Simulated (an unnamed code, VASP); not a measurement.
**Two plane-wave programs on TiAl3**

```
CELL_PARAMETERS angstrom
3.82400 0.00000 0.00000
0.00000 3.82400 0.00000
0.00000 0.00000 20.70479
ATOMIC_POSITIONS crystal
Al 0.50000 0.00000 0.24149
Al 0.00000 0.50000 0.24149
Al 0.00000 0.00000 0.34489
Al 0.00000 0.50000 0.44830
Al 0.50000 0.00000 0.44830
Al 0.50000 0.50000 0.55170
Al 0.50000 0.00000 0.65511
Al 0.00000 0.50000 0.65511
Al 0.00000 0.00000 0.75851
Ti 0.50000 0.50000 0.34489
Ti 0.00000 0.00000 0.55170
Ti 0.50000 0.50000 0.75851
```

Alike in both runs: task single point; functional r2SCAN; k mesh 9 × 9 × 1; occupations gaussian, width 0.1 eV; no spin polarisation.

|  | VASP | unnamed code |
| --- | --- | --- |
| version | VASP 6.6.1 | unnamed code |
| potentials or method | VASP PAW PBE potentials, release 64 (Al, Ti_sv) | scalar-relativistic, plane waves, PAW |
| plane-wave cutoff (eV) | 520 | 500 |
| valence electrons in the cell | 63 | 63 |

The unnamed code gave:

| Property | Result |
| --- | --- |
| gap on the k mesh at the Fermi level (eV) | none |
| rms of the force components (eV/Å) | 0.163 |

Problem. What did VASP give for the same quantities?

Solution. gap on the k mesh at the Fermi level (eV): none; rms of the force components (eV/Å): 0.161.

VASP's potentials were made for PBE, not for r2SCAN. A gap of «none» marks a metal or a gap that the smearing closes. With one functional, cell and mesh, what is left measures potentials, basis and numerics. The unnamed code's warnings: vacuum density over bound.

How long it took:

|  | VASP | unnamed code |
| --- | --- | --- |
| wall time | not given | 51 s |
| run on | 1 core | 1 thread |
| processor | Intel Xeon 6975P-C (Granite Rapids) | AMD EPYC 7R43 (Zen 3) |
| launch command | `mpirun -np 1 vasp_std > vasp.out` | `dft run input.yaml --threads 1 --pin off --max-ram 2560MiB --backend cpu --events-out ev --progress --plain --runs-dir out` |

Each time is that of a single run on a shared host, so it is rough. A time includes anything else that the run computed. The unnamed code was a development build.
